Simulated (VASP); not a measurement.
# ScAlN2 (P3m1) in VASP: single point with PBEsol

Aim: the single point of ScAlN2 with PBEsol.

Everything below comes from runs of VASP 6.6.1. Logs are shortened: lines on timing, memory, paths and dates and some standing lists are left out, and cuts for length are marked.

### 1 The cell of the first run

Symmetry: P3m1, No. 156, trigonal system. The conventional cell has a = 3.305 Å, b = 3.305 Å, c = 10.348 Å, α = 90.00°, β = 90.00°, γ = 120.00°. Within 2.7 Å of Sc (site symmetry 3m) lie 4 N at 2.01 to 2.12 Å. Sc (site symmetry 3m) has 4 N at 2.03 to 2.14 Å within 2.7 Å. Within 2.5 Å of Al (site symmetry 3m) lie 4 N at 1.90 to 1.97 Å. Al (site symmetry 3m) has 4 N at 1.88 to 1.97 Å within 2.5 Å. N (site symmetry 3m) has 4 Sc at 2.03 to 2.12 Å within 2.7 Å. N (site symmetry 3m) has 4 Al at 1.90 to 1.97 Å within 2.5 Å. N (site symmetry 3m) has 3 Al at 1.97 Å and 1 Sc at 2.14 Å within 2.6 Å. Within 2.5 Å of N (site symmetry 3m) lie 1 Al at 1.88 Å and 3 Sc at 2.01 Å.

### 2 Single point, PBEsol

File INCAR:

```
SYSTEM = ScAlN2
  PREC = Accurate
  ENCUT = 600
  EDIFF = 1E-6
  ISMEAR = 0
  SIGMA = 0.02
  LREAL = .False.
  LASPH = .True.
  NELM = 120
  ALGO = Normal
  ISIF = 2
  LWAVE = .False.
  LCHARG = .False.
  GGA = PS
  NBANDS = 34
  GGA_COMPAT = .False.
```

File KPOINTS:

```
regular mesh
0
Gamma
  9 9 4
  0 0 0
```

File POSCAR:

```
ScAlN2
1.0
    3.3049295123      0.0000000000      0.0000000000
   -1.6524647562      2.8621529154      0.0000000000
    0.0000000000      0.0000000000     10.3483360385
Sc Al N
2 2 4
Direct
    0.3333333333      0.6666666667     -0.0150126800
    0.6666666667      0.3333333333      0.2563066677
    0.3333333333      0.6666666667      0.5115987205
    0.6666666667      0.3333333333      0.7407757518
    0.3333333333      0.6666666667      0.1895464494
    0.3333333333      0.6666666667      0.6950392742
    0.6666666667      0.3333333333      0.4629578651
    0.6666666667      0.3333333333      0.9227879514
```

Potentials or basis: VASP PAW PBE potentials, release 64 (Sc_sv, Al, N).

Started as:

```console
$ cat potpaw_PBE.64/Sc_sv/POTCAR potpaw_PBE.64/Al/POTCAR potpaw_PBE.64/N/POTCAR > POTCAR
$ mpirun -np 1 vasp_std > vasp.out
```

OUTCAR:

```text
SYSTEM = ScAlN2
   PREC = Accurate
   ENCUT = 600
   EDIFF = 1E-6
   ISMEAR = 0
   LREAL = .False.
   LASPH = .True.
   NELM = 120
   ISIF = 2
   GGA = PS

 ion  position               nearest neighbor table
   1  0.333  0.667  0.985-   8 2.01   8 2.01   8 2.01   5 2.12   4 3.17   4 3.17   4 3.17   2 3.39
                             2 3.39   2 3.39
   2  0.667  0.333  0.256-   5 2.03   5 2.03   5 2.03   7 2.14   3 3.26   3 3.26   3 3.26   1 3.39
                             1 3.39   1 3.39
   3  0.333  0.667  0.512-   6 1.90   7 1.97   7 1.97   7 1.97   4 3.04   4 3.04   4 3.04   2 3.26
                             2 3.26   2 3.26
   4  0.667  0.333  0.741-   8 1.88   6 1.97   6 1.97   6 1.97   3 3.04   3 3.04   3 3.04   1 3.17
                             1 3.17   1 3.17
   5  0.333  0.667  0.190-   2 2.03   2 2.03   2 2.03   1 2.12
   6  0.333  0.667  0.695-   3 1.90   4 1.97   4 1.97   4 1.97
   7  0.667  0.333  0.463-   3 1.97   3 1.97   3 1.97   2 2.14
   8  0.667  0.333  0.923-   4 1.88   1 2.01   1 2.01   1 2.01

  LATTYP: Found a hexagonal cell.
 ALAT       =     3.3049295123
 C/A-ratio  =     3.1311820721

  Lattice vectors:

 A1 = (   3.3049295123,   0.0000000000,   0.0000000000)
 A2 = (  -1.6524647562,   2.8621529154,   0.0000000000)
 A3 = (   0.0000000000,   0.0000000000,  10.3483360385)

Analysis of symmetry for initial positions (statically):
=====================================================================
 Subroutine PRICEL returns:
 Original cell was already a primitive cell.

 Routine SETGRP: Setting up the symmetry group for a
 hexagonal supercell.

 Subroutine GETGRP returns: Found  6 space group operations
 (whereof  6 operations were pure point group operations)
 out of a pool of 24 trial point group operations.

The static configuration has the point symmetry C_3v.

Analysis of symmetry for dynamics (positions and initial velocities):
=====================================================================
 Subroutine PRICEL returns:
 Original cell was already a primitive cell.

 Routine SETGRP: Setting up the symmetry group for a
 hexagonal supercell.

 Subroutine GETGRP returns: Found  6 space group operations
 (whereof  6 operations were pure point group operations)
 out of a pool of 24 trial point group operations.

The dynamic configuration has the point symmetry C_3v.

 Subroutine INISYM returns: Found  6 space group operations
 (whereof  6 operations are pure point group operations),
 and found     1 'primitive' translations

----------------------------------------------------------------------------------------

                                     Primitive cell

  volume of cell :      97.8871

  direct lattice vectors                    reciprocal lattice vectors
     3.304929512  0.000000000  0.000000000     0.302578314  0.174693671  0.000000000
    -1.652464756  2.862152915  0.000000000     0.000000000  0.349387342  0.000000000
     0.000000000  0.000000000 10.348336038     0.000000000  0.000000000  0.096633893

  length of vectors
     3.304929512  3.304929512 10.348336038     0.349387342  0.349387342  0.096633893

  position of ions in fractional coordinates (direct lattice)
     0.333333333  0.666666667  0.984987320
     0.666666667  0.333333333  0.256306668
     0.333333333  0.666666667  0.511598720
     0.666666667  0.333333333  0.740775752
     0.333333333  0.666666667  0.189546449
     0.333333333  0.666666667  0.695039274
     0.666666667  0.333333333  0.462957865
     0.666666667  0.333333333  0.922787951

  ion indices of the primitive-cell ions
   primitive index   ion index
                 1           1
                 2           2
                 3           3
                 4           4
                 5           5
                 6           6
                 7           7
                 8           8

----------------------------------------------------------------------------------------

 KPOINTS: regular mesh

Automatic generation of k-mesh.
 Grid dimensions read from file:
 generate k-points for:    9    9    4

 Generating k-lattice:

  Cartesian coordinates                     Fractional coordinates (reciprocal lattice)
     0.033619813  0.019410408  0.000000000     0.111111111 -0.000000000  0.000000000
     0.000000000  0.038820816  0.000000000     0.000000000  0.111111111  0.000000000
     0.000000000  0.000000000  0.024158473     0.000000000  0.000000000  0.250000000

  Length of vectors
     0.038820816  0.038820816  0.024158473

  Shift w.r.t. Gamma in fractional coordinates (k-lattice)
     0.000000000  0.000000000  0.000000000

 Subroutine IBZKPT returns following result:
 ===========================================

 Found     43 irreducible k-points:

 Following reciprocal coordinates:
            Coordinates               Weight
  0.000000  0.000000  0.000000      1.000000
  0.111111 -0.000000  0.000000      6.000000
  0.222222 -0.000000  0.000000      6.000000
  0.333333  0.000000  0.000000      6.000000
  0.444444 -0.000000  0.000000      6.000000
  0.111111  0.111111  0.000000      6.000000
[... 16 lines left out ...]
  0.222222  0.111111  0.250000     12.000000
 -0.111111  0.333333  0.250000     12.000000
 [... further k-points ...]
   k-points           NKPTS =     43   k-points in BZ     NKDIM =     43   number of bands    NBANDS=     34
   number of dos      NEDOS =    301   number of ions     NIONS =      8
   total plane-waves  NPLWV =  65856
   dimension x,y,z NGX =    28 NGY =   28 NGZ =   84
   dimension x,y,z NGXF=    56 NGYF=   56 NGZF=  168
   ions per type =               2   2   4
   NGX,Y,Z   is equivalent  to a cutoff of  14.08, 14.08, 13.49 a.u.
   NGXF,Y,Z  is equivalent  to a cutoff of  28.17, 28.17, 26.99 a.u.
 SYSTEM =  ScAlN2
   PREC   = accura    normal or accurate (medium, high low for compatibility)
   ISTART =      0    job   : 0-new  1-cont  2-samecut
   ICHARG =      2    charge: 1-file 2-atom 10-const
   ISPIN  =      1    spin polarized calculation?
   LNONCOLLINEAR =      F non collinear calculations
   LSORBIT =      F    spin-orbit coupling
   LASPH  =      T    aspherical Exc in radial PAW
   ENCUT  =  600.0 eV  44.10 Ry    6.64 a.u.   6.60  6.60 20.67*2*pi/ulx,y,z
   NELM   =    120;   NELMIN=  2; NELMDL= -5     # of ELM steps
   EDIFF  = 0.1E-05   stopping-criterion for ELM
   LREAL  =      F    real-space projection
   EDIFFG = 0.1E-04   stopping-criterion for IOM
   NSW    =      0    number of steps for IOM
   IBRION =     -1    ionic relax: 0-MD 1-quasi-New 2-CG
   NFREE  =      0    steps in history (QN), initial steepest desc. (CG)
   ISIF   =      2    stress and relaxation
   ISYM   =      2    0-nonsym 1-usesym 2-fastsym
   POTIM  = 0.5000    time-step for ionic-motion
   TEBEG  =    0.0;   TEEND  =   0.0 temperature during run
   PSTRESS=    0.0 pullay stress
   NELECT =      48.0000    total number of electrons
   NUPDOWN=      -1.0000    fix difference up-down
   EMIN   =  10.00;   EMAX   =-10.00  energy-range for DOS
   EFERMI =   0.00;   METHOD = LEGACY
   ISMEAR =     0;   SIGMA  =   0.02  broadening in eV -4-tet -1-fermi 0-gaus
   EFERMI_NEDOS =   21; number of points for ismear=-14 and -15
   IALGO  =     38    algorithm
   IMIX   =      4    mixing-type and parameters
     AMIX     =   0.40;   BMIX     =  1.00
     AMIX_MAG =   1.60;   BMIX_MAG =  1.00
  volume/ion in A,a.u.               =      12.24        82.57
  Fermi-wavevector in a.u.,A,eV,Ry     =   1.290962  2.439564 22.675230  1.666582
  Thomas-Fermi vector in A             =   2.422761
   LORBIT       =      0    0 simple, 1 ext, 2 COOP (PROOUT), +10 PAW based schemes
   GGA     = PS    functional components
   LHFCALC =     F    Hartree Fock is set to
   AEXX    =    0.0000 exact exchange contribution
   IVDW    =     0    specifies the selected vdW correction
   LEPSILON=     F    determine dielectric tensor
   LRPA    =     F    only Hartree local field effects (RPA)
 non-spin polarized calculation
 Gauss-broadening in eV      SIGMA  =   0.02
  energy-cutoff  :      600.00
  volume of cell :       97.89
 maximum number of plane-waves:      3317
 NGX is ok and might be reduce to    28
   NGX = 13   NGY = 13   NGZ = 41

 number of electron      48.0000000 magnetization

 Free energy of the ion-electron system (eV)
  ---------------------------------------------------
  ext. energy  EPLUGINS =         0.00000000
  ---------------------------------------------------
  free energy    TOTEN  =       -68.04030715 eV

  energy without entropy =      -68.04030715  energy(sigma->0) =      -68.04030715

 E-fermi :   4.1827     XC(G=0): -10.9407

 val. band max:        4.0985200528   @ k =   0.3333   0.3333   0.0000
 cond. band min:       7.1686098646   @ k =   0.3333   0.3333   0.5000
 fundamental gap:      3.0700898118
 Fermi energy:         4.1827209262

 k-point     1 :       0.0000    0.0000    0.0000
  band No.  band energies     occupation
      1     -42.4637      2.00000
      2     -42.1780      2.00000
      3     -21.3907      2.00000
      4     -21.1380      2.00000
      5     -21.1380      2.00000
      6     -21.0566      2.00000
[... 26 lines left out ...]
     33      12.0223      0.00000
     34      12.1828      0.00000

 k-point     2 :       0.1111   -0.0000    0.0000
  band No.  band energies     occupation
      1     -42.4581      2.00000
      2     -42.1724      2.00000
      3     -21.3829      2.00000
      4     -21.1937      2.00000
      5     -21.1494      2.00000
      6     -21.0524      2.00000
[... 26 lines left out ...]
     33      11.7904      0.00000
     34      12.2083      0.00000

 k-point     3 :       0.2222   -0.0000    0.0000
  band No.  band energies     occupation
      1     -42.4438      2.00000
      2     -42.1582      2.00000
      3     -21.3936      2.00000
      4     -21.2952      2.00000
      5     -21.1782      2.00000
      6     -21.0791      2.00000
[... 26 lines left out ...]
     33      11.5681      0.00000
     34      12.1528      0.00000

 k-point     4 :       0.3333    0.0000    0.0000
  band No.  band energies     occupation
      1     -42.4274      2.00000
      2     -42.1419      2.00000
      3     -21.5130      2.00000
      4     -21.3039      2.00000
      5     -21.2107      2.00000
      6     -21.2005      2.00000
[... 26 lines left out ...]
     33      11.2621      0.00000
     34      11.6918      0.00000

 k-point     5 :       0.4444   -0.0000    0.0000
  band No.  band energies     occupation
      1     -42.4167      2.00000
      2     -42.1313      2.00000
      3     -21.6059      2.00000
      4     -21.3359      2.00000
      5     -21.2450      2.00000
      6     -21.2318      2.00000
[... 621 lines left out ...]
 k-point    22 :       0.1111    0.1111    0.2500
  band No.  band energies     occupation
      1     -42.4481      2.00000
      2     -42.1625      2.00000
      3     -21.3802      2.00000
      4     -21.2706      2.00000
      5     -21.1747      2.00000
      6     -21.0599      2.00000
[... 26 lines left out ...]
     33      11.6192      0.00000
     34      11.8804      0.00000

 k-point    23 :       0.2222    0.1111    0.2500
  band No.  band energies     occupation
      1     -42.4328      2.00000
      2     -42.1473      2.00000
      3     -21.4551      2.00000
      4     -21.3026      2.00000
      5     -21.2174      2.00000
      6     -21.1453      2.00000
[... 26 lines left out ...]
     33      11.3524      0.00000
     34      11.7808      0.00000

 k-point    24 :      -0.1111    0.3333    0.2500
  band No.  band energies     occupation
      1     -42.4328      2.00000
      2     -42.1473      2.00000
      3     -21.4551      2.00000
      4     -21.3026      2.00000
      5     -21.2174      2.00000
      6     -21.1453      2.00000
[... 26 lines left out ...]
     33      11.3023      0.00000
     34      11.5026      0.00000

 [... further k-points ...]

------------------------ aborting loop because EDIFF is reached ----------------------------------------

  FORCE on cell =-STRESS in cart. coord.  units (eV):
  Direction    XX          YY          ZZ          XY          YZ          ZX
  --------------------------------------------------------------------------------------
  -------------------------------------------------------------------------------------
  Total        0.1932262      0.1932262      0.2206876     -0.0000000      0.0000000      0.0000000
  in kB        3.1626500      3.1626500      3.6121264     -0.0000000      0.0000000      0.0000000
  external PRESSURE =       3.3124755 kB  Pullay stress =       0.0000000 kB

 VOLUME and BASIS-vectors are now :
 -----------------------------------------------------------------------------
  energy-cutoff  :      600.00
  volume of cell :       97.89
      direct lattice vectors                 reciprocal lattice vectors
     3.304929512  0.000000000  0.000000000     0.302578314  0.174693671  0.000000000
    -1.652464756  2.862152915  0.000000000     0.000000000  0.349387342  0.000000000
     0.000000000  0.000000000 10.348336038     0.000000000  0.000000000  0.096633893

 POSITION                                       TOTAL-FORCE (eV/Angst)
 -----------------------------------------------------------------------------------
     -0.00000      1.90810     10.19298         0.000000      0.000000      0.023445
      1.65246      0.95405      2.65235         0.000000     -0.000000      0.020309
     -0.00000      1.90810      5.29420        -0.000000      0.000000     -0.007602
      1.65246      0.95405      7.66580        -0.000000      0.000000     -0.008985
     -0.00000      1.90810      1.96149        -0.000000      0.000000     -0.016112
     -0.00000      1.90810      7.19250        -0.000000     -0.000000      0.002000
      1.65246      0.95405      4.79084        -0.000000      0.000000      0.037452
      1.65246      0.95405      9.54932        -0.000000      0.000000     -0.050506
 -----------------------------------------------------------------------------------
    total drift:                                0.000000      0.000000     -0.001579

  FREE ENERGIE OF THE ION-ELECTRON SYSTEM (eV)
  ---------------------------------------------------
  free  energy   TOTEN  =       -68.0403071506 eV

  energy  without entropy=      -68.0403071506  energy(sigma->0) =      -68.04030715
```

Run time: 5.2 min. Hardware: 1 thread of Intel Xeon (Emerald Rapids), shared host; peak memory 0.33 GiB.

Results:

- Free energy: -68.0403 eV
- Pressure: 0.3 GPa
- Largest force: 0.051 eV/Å
- Band gap on the k mesh: 3.07 eV

Forces on the atoms (eV/Å):
```
Sc   0.000  0.000  0.023
Sc   0.000  0.000  0.020
Al   0.000  0.000 -0.008
Al   0.000  0.000 -0.009
N    0.000  0.000 -0.016
N    0.000  0.000  0.002
N    0.000  0.000  0.037
N    0.000  0.000 -0.051
```

Caveat: the PAW data sets were made with another functional, which shifts forces and pressure a little.
